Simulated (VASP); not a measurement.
# BaTe (I4/mmm) in VASP: a series of runs

The runs below take BaTe through single point, with PBE.

Everything below comes from runs of VASP 6.6.1. Logs are shortened: lines on timing, memory, paths and dates and some standing lists are left out, and cuts for length are marked.

### Step 1. The cell of the first run

It takes space group I4/mmm (No. 139, tetragonal). The conventional cell has a = 4.996 Å, b = 4.996 Å, c = 6.728 Å, α = 90.00°, β = 90.00°, γ = 90.00°. Within 4.4 Å of Ba (site symmetry 4/mmm) lie 6 Te at 3.36 to 3.53 Å. Within 4.4 Å of Te (site symmetry 4/mmm) lie 6 Ba at 3.36 to 3.53 Å.

### Step 2. Single point, PBE (uniaxial z strain -4.8%)

File INCAR:

```
PREC = Accurate
ENCUT = 520
EDIFF = 1E-6
ISMEAR = -1
SIGMA = 0.02
LREAL = F
LASPH = T
NELM = 80
ALGO = Normal
ISIF = 2
LWAVE = F
LCHARG = F
GGA = PE
NBANDS = 15
```

File KPOINTS:

```
Automatic mesh
0
Gamma
  6 6 6
```

File POSCAR:

```
BaTe
1.0
    0.0000000000      3.5323868345      3.3638919825
    3.5323868345      0.0000000000      3.3638919825
    3.5323868345      3.5323868345      0.0000000000
Ba Te
1 1
Direct
    0.0000000000      0.0000000000      0.0000000000
    0.5000000000      0.5000000000      0.5000000000
```

Potentials or basis: VASP PAW PBE potentials, release 64 (Ba_sv, Te).

The run is started by

```
> cat potpaw_PBE.64/Ba_sv/POTCAR potpaw_PBE.64/Te/POTCAR > POTCAR
> mpirun -np 1 vasp_std > vasp.out
```

OUTCAR:

```text
PREC = Accurate
   ENCUT = 520
   EDIFF = 1E-6
   ISMEAR = -1
   LREAL = F
   LASPH = T
   NELM = 80
   ISIF = 2
   GGA = PE

 ion  position               nearest neighbor table
   1  0.000  0.000  0.000-   2 3.36   2 3.36   2 3.53   2 3.53   2 3.53   2 3.53
   2  0.500  0.500  0.500-   1 3.36   1 3.36   1 3.53   1 3.53   1 3.53   1 3.53

  LATTYP: Found a body centered tetragonal cell.
 ALAT       =     4.9955493689
 C/A-ratio  =     1.3467555755

  Lattice vectors:

 A1 = (   0.0000000000,  -3.5323868345,  -3.3638919825)
 A2 = (   0.0000000000,   3.5323868345,  -3.3638919825)
 A3 = (   3.5323868345,   0.0000000000,   3.3638919825)

Analysis of symmetry for initial positions (statically):
=====================================================================
 Subroutine PRICEL returns:
 Original cell was already a primitive cell.

 Routine SETGRP: Setting up the symmetry group for a
 body centered tetragonal supercell.

 Subroutine GETGRP returns: Found 16 space group operations
 (whereof 16 operations were pure point group operations)
 out of a pool of 16 trial point group operations.

The static configuration has the point symmetry D_4h.

Analysis of symmetry for dynamics (positions and initial velocities):
=====================================================================
 Subroutine PRICEL returns:
 Original cell was already a primitive cell.

 Routine SETGRP: Setting up the symmetry group for a
 body centered tetragonal supercell.

 Subroutine GETGRP returns: Found 16 space group operations
 (whereof 16 operations were pure point group operations)
 out of a pool of 16 trial point group operations.

The dynamic configuration has the point symmetry D_4h.

 Subroutine INISYM returns: Found 16 space group operations
 (whereof 16 operations are pure point group operations),
 and found     1 'primitive' translations

----------------------------------------------------------------------------------------

                                     Primitive cell

  volume of cell :      83.9477

  direct lattice vectors                    reciprocal lattice vectors
     0.000000000  3.532386835  3.363891983    -0.141547351  0.141547351  0.148637353
     3.532386835  0.000000000  3.363891983     0.141547351 -0.141547351  0.148637353
     3.532386835  3.532386835  0.000000000     0.141547351  0.141547351 -0.148637353

  length of vectors
     4.877860804  4.877860804  4.995549369     0.249327832  0.249327832  0.249327832

  position of ions in fractional coordinates (direct lattice)
     0.000000000  0.000000000  0.000000000
     0.500000000  0.500000000  0.500000000

  ion indices of the primitive-cell ions
   primitive index   ion index
                 1           1
                 2           2

----------------------------------------------------------------------------------------

 KPOINTS: Automatic mesh

Automatic generation of k-mesh.
 Grid dimensions read from file:
 generate k-points for:    6    6    6

 Generating k-lattice:

  Cartesian coordinates                     Fractional coordinates (reciprocal lattice)
    -0.023591225  0.023591225  0.024772892     0.166666667  0.000000000  0.000000000
     0.023591225 -0.023591225  0.024772892     0.000000000  0.166666667  0.000000000
     0.023591225  0.023591225 -0.024772892     0.000000000  0.000000000  0.166666667

  Length of vectors
     0.041554639  0.041554639  0.041554639

  Shift w.r.t. Gamma in fractional coordinates (k-lattice)
     0.000000000  0.000000000  0.000000000

 Subroutine IBZKPT returns following result:
 ===========================================

 Found     30 irreducible k-points:

 Following reciprocal coordinates:
            Coordinates               Weight
  0.000000  0.000000  0.000000      1.000000
  0.166667  0.000000  0.000000      8.000000
  0.333333  0.000000  0.000000      8.000000
  0.500000  0.000000  0.000000      4.000000
  0.166667  0.166667  0.000000      2.000000
  0.333333  0.166667  0.000000      8.000000
[... 16 lines left out ...]
  0.333333  0.000000  0.333333      4.000000
  0.500000  0.000000  0.333333     16.000000
 [... further k-points ...]
   k-points           NKPTS =     30   k-points in BZ     NKDIM =     30   number of bands    NBANDS=     15
   number of dos      NEDOS =    301   number of ions     NIONS =      2
   total plane-waves  NPLWV =  51840
   dimension x,y,z NGX =    36 NGY =   36 NGZ =   40
   dimension x,y,z NGXF=    72 NGYF=   72 NGZF=   80
   ions per type =               1   1
   NGX,Y,Z   is equivalent  to a cutoff of  12.27, 12.27, 13.31 a.u.
   NGXF,Y,Z  is equivalent  to a cutoff of  24.54, 24.54, 26.62 a.u.
 SYSTEM =  unknown system
   PREC   = accura    normal or accurate (medium, high low for compatibility)
   ISTART =      0    job   : 0-new  1-cont  2-samecut
   ICHARG =      2    charge: 1-file 2-atom 10-const
   ISPIN  =      1    spin polarized calculation?
   LNONCOLLINEAR =      F non collinear calculations
   LSORBIT =      F    spin-orbit coupling
   LASPH  =      T    aspherical Exc in radial PAW
   ENCUT  =  520.0 eV  38.22 Ry    6.18 a.u.   9.07  9.07  9.29*2*pi/ulx,y,z
   NELM   =     80;   NELMIN=  2; NELMDL= -5     # of ELM steps
   EDIFF  = 0.1E-05   stopping-criterion for ELM
   LREAL  =      F    real-space projection
[... 7 lines left out ...]
   TEBEG  =    0.0;   TEEND  =   0.0 temperature during run
   PSTRESS=    0.0 pullay stress
   NELECT =      16.0000    total number of electrons
   NUPDOWN=      -1.0000    fix difference up-down
   EMIN   =  10.00;   EMAX   =-10.00  energy-range for DOS
   EFERMI =   0.00;   METHOD = LEGACY
   ISMEAR =    -1;   SIGMA  =   0.02  broadening in eV -4-tet -1-fermi 0-gaus
   EFERMI_NEDOS =   21; number of points for ismear=-14 and -15
   IALGO  =     38    algorithm
   IMIX   =      4    mixing-type and parameters
     AMIX     =   0.40;   BMIX     =  1.00
     AMIX_MAG =   1.60;   BMIX_MAG =  1.00
  volume/ion in A,a.u.               =      41.97       283.25
  Fermi-wavevector in a.u.,A,eV,Ry     =   0.942132  1.780372 12.076716  0.887614
  Thomas-Fermi vector in A             =   2.069712
   LORBIT       =      0    0 simple, 1 ext, 2 COOP (PROOUT), +10 PAW based schemes
   GGA     = PE    functional components
   LHFCALC =     F    Hartree Fock is set to
   AEXX    =    0.0000 exact exchange contribution
   IVDW    =     0    specifies the selected vdW correction
   LEPSILON=     F    determine dielectric tensor
   LRPA    =     F    only Hartree local field effects (RPA)
 non-spin polarized calculation
  energy-cutoff  :      520.00
  volume of cell :       83.95
 maximum number of plane-waves:      2288
   NGX = 19   NGY = 19   NGZ = 19

 number of electron      16.0000000 magnetization

 Free energy of the ion-electron system (eV)
  ---------------------------------------------------
  ext. energy  EPLUGINS =         0.00000000
  ---------------------------------------------------
  free energy    TOTEN  =        -8.56564769 eV

  energy without entropy =       -8.56564769  energy(sigma->0) =       -8.56564769

 E-fermi :   3.0156     XC(G=0):  -8.3275

 val. band max:        2.5222551415   @ k =   0.0000   0.0000   0.0000
 cond. band min:       3.8790354126   @ k =   0.5000   0.5000   0.0000
 fundamental gap:      1.3567802711
 Fermi energy:         3.0155558971

 k-point     1 :       0.0000    0.0000    0.0000
  band No.  band energies     occupation
      1     -24.5453      2.00000
      2      -9.7199      2.00000
      3      -9.7009      2.00000
      4      -9.7009      2.00000
      5      -7.1812      2.00000
      6       2.3677      2.00000
      7       2.3677      2.00000
      8       2.5223      2.00000
      9       5.2268      0.00000
     10       5.2268      0.00000
     11       5.2720      0.00000
     12       5.5389      0.00000
     13       5.8563      0.00000
     14       6.2352      0.00000
     15       9.4113      0.00000

 k-point     2 :       0.1667    0.0000    0.0000
  band No.  band energies     occupation
      1     -24.5416      2.00000
      2      -9.8483      2.00000
      3      -9.7110      2.00000
      4      -9.7073      2.00000
      5      -6.9638      2.00000
      6       1.5924      2.00000
      7       1.9868      2.00000
      8       2.0521      2.00000
      9       5.3621      0.00000
     10       5.5998      0.00000
     11       5.7655      0.00000
     12       6.3128      0.00000
     13       6.6070      0.00000
     14       7.1304      0.00000
     15      10.2611      0.00000

 k-point     3 :       0.3333    0.0000    0.0000
  band No.  band energies     occupation
      1     -24.5340      2.00000
      2     -10.0804      2.00000
      3      -9.7199      2.00000
      4      -9.7112      2.00000
      5      -6.5584      2.00000
      6       0.5355      2.00000
      7       1.4503      2.00000
      8       1.4559      2.00000
      9       5.8272      0.00000
     10       6.5433      0.00000
     11       6.5781      0.00000
     12       7.7562      0.00000
     13       8.2443      0.00000
     14       8.7614      0.00000
     15      10.5396      0.00000

 k-point     4 :       0.5000    0.0000    0.0000
  band No.  band energies     occupation
      1     -24.5302      2.00000
      2     -10.1814      2.00000
      3      -9.7262      2.00000
      4      -9.7112      2.00000
      5      -6.3618      2.00000
      6       0.1127      2.00000
      7       1.2234      2.00000
      8       1.2397      2.00000
      9       6.6264      0.00000
     10       7.1942      0.00000
     11       7.3338      0.00000
     12       7.4234      0.00000
     13       9.2652      0.00000
     14       9.5948      0.00000
     15       9.7265      0.00000
[... 307 lines left out ...]
 k-point    22 :      -0.3333    0.5000    0.1667
  band No.  band energies     occupation
      1     -24.5239      2.00000
      2      -9.9203      2.00000
      3      -9.8452      2.00000
      4      -9.8372      2.00000
      5      -6.8257      2.00000
      6       1.3154      2.00000
      7       1.5027      2.00000
      8       1.5877      2.00000
      9       4.8865      0.00000
     10       6.8508      0.00000
     11       7.2103      0.00000
     12       7.9520      0.00000
     13       8.2225      0.00000
     14       8.9078      0.00000
     15      10.7144      0.00000

 k-point    23 :       0.3333    0.0000    0.3333
  band No.  band energies     occupation
      1     -24.5312      2.00000
      2      -9.9205      2.00000
      3      -9.7937      2.00000
      4      -9.7534      2.00000
      5      -6.8842      2.00000
      6       0.8719      2.00000
      7       2.0407      2.00000
      8       2.1653      2.00000
      9       4.1369      0.00000
     10       6.4021      0.00000
     11       6.9741      0.00000
     12       7.6518      0.00000
     13       7.7394      0.00000
     14       9.3794      0.00000
     15      10.4975      0.00000

 k-point    24 :       0.5000    0.0000    0.3333
  band No.  band energies     occupation
      1     -24.5274      2.00000
      2      -9.9507      2.00000
      3      -9.8355      2.00000
      4      -9.7680      2.00000
      5      -6.8151      2.00000
      6       1.0501      2.00000
      7       1.5818      2.00000
      8       1.8395      2.00000
      9       4.5113      0.00000
     10       7.2233      0.00000
     11       7.7161      0.00000
     12       7.9248      0.00000
     13       8.0257      0.00000
     14       8.2759      0.00000
     15      10.1165      0.00000

 [... further k-points ...]
[... 5 lines left out ...]
  --------------------------------------------------------------------------------------
  -------------------------------------------------------------------------------------
  Total        0.4024133      0.4024133      2.5789005      0.0000000      0.0000000      0.0000000
  in kB        7.6802319      7.6802319     49.2194335      0.0000000      0.0000000      0.0000000
  external PRESSURE =      21.5266324 kB  Pullay stress =       0.0000000 kB

 VOLUME and BASIS-vectors are now :
 -----------------------------------------------------------------------------
  energy-cutoff  :      520.00
  volume of cell :       83.95
      direct lattice vectors                 reciprocal lattice vectors
     0.000000000  3.532386835  3.363891983    -0.141547351  0.141547351  0.148637353
     3.532386835  0.000000000  3.363891983     0.141547351 -0.141547351  0.148637353
     3.532386835  3.532386835  0.000000000     0.141547351  0.141547351 -0.148637353

 POSITION                                       TOTAL-FORCE (eV/Angst)
 -----------------------------------------------------------------------------------
      0.00000      0.00000      0.00000        -0.000000     -0.000000      0.000000
      3.53239      3.53239      3.36389         0.000000      0.000000      0.000000
 -----------------------------------------------------------------------------------
    total drift:                                0.000000      0.000000      0.000000

  FREE ENERGIE OF THE ION-ELECTRON SYSTEM (eV)
  ---------------------------------------------------
  free  energy   TOTEN  =        -8.5656476860 eV

  energy  without entropy=       -8.5656476860  energy(sigma->0) =       -8.56564769
```

Wall time 27 s (1 thread of AMD EPYC 9R14 (Zen 4), shared host); peak memory 0.2 GiB.

Results:

* Free energy: -8.5656 eV
* Pressure: 2.2 GPa
* Band gap on the k mesh: 1.36 eV (least direct gap 1.74 eV)

Caveat: the cell differs from its parent crystal (uniaxial z strain -4.8%); spin-orbit coupling is left out, which moves the levels of the heavy elements. A k mesh can miss the band edges.

### Step 3. Single point, PBE (epitaxial xy strain +6.0%)

File INCAR:

```
PREC     = Accurate       # precision mode
ENCUT    = 520            # plane-wave cutoff, eV
EDIFF    = 1E-6           # SCF threshold, eV
ISMEAR   = -1             # smearing method
SIGMA    = 0.02           # smearing width, eV
LREAL    = False          # projectors in reciprocal space
LASPH    = True           # aspherical terms in the spheres
NELM     = 80             # most SCF steps
ALGO     = Normal         # electronic algorithm
ISIF     = 2              # what is computed and relaxed
LWAVE    = False          # write WAVECAR
LCHARG   = False          # write CHGCAR
GGA      = PE             # functional
NBANDS   = 15             # bands
```

File KPOINTS:

```
regular mesh
0
Gamma
  6 6 6
```

File POSCAR:

```
BaTe
1.0
    0.0000000000      3.7432703285      3.4777293762
    3.7432703285      0.0000000000      3.4777293762
    3.7432703285      3.7432703285      0.0000000000
Ba Te
1 1
Direct
    0.0000000000      0.0000000000      0.0000000000
    0.5000000000      0.5000000000      0.5000000000
```

Potentials or basis: VASP PAW PBE potentials, release 64 (Ba_sv, Te).

The run is started by

```
> cat potpaw_PBE.64/Ba_sv/POTCAR potpaw_PBE.64/Te/POTCAR > POTCAR
> mpirun -np 1 vasp_std > vasp.out
```

Run time: 27 s. Hardware: 1 thread of AMD EPYC 9R14 (Zen 4), shared host; peak memory 0.22 GiB.

Results (log left out):

| Item | Value |
| --- | --- |
| Free energy | -8.5268 eV |
| Pressure | -1.7 GPa |
| Band gap on the k mesh | 1.67 eV (least direct gap 2.04 eV) |

Stress tensor (GPa, compression positive):
```
-2.76  0.00  0.00
 0.00 -2.76  0.00
 0.00  0.00  0.33
```

Levels at points of the mesh, in eV from the valence-band top:
| k point | band 4 | band 5 | band 6 | band 7 | band 8 | band 9 | band 10 | band 11 | band 12 | band 13 |
| --- | --- | --- | --- | --- | --- | --- | --- | --- | --- | --- |
| (0.00, 0.00, 0.00) | -12.57 | -9.38 | -0.12 | -0.12 | 0.00 | 2.25 | 2.76 | 2.76 | 3.16 | 3.24 |
| (0.50, 0.00, 0.00) | -12.57 | -8.90 | -2.01 | -1.02 | -0.98 | 3.90 | 4.33 | 4.51 | 4.62 | 6.22 |
| (0.50, 0.50, 0.00) | -12.64 | -9.20 | -0.99 | -0.55 | -0.55 | 1.67 | 4.04 | 4.22 | 5.10 | 5.15 |
| (0.50, 0.00, 0.50) | -12.61 | -9.22 | -1.22 | -0.42 | -0.36 | 1.68 | 3.78 | 4.38 | 4.93 | 5.05 |

Caveat: the cell differs from its parent crystal (epitaxial xy strain +6.0%); spin-orbit coupling is left out, which moves the levels of the heavy elements.
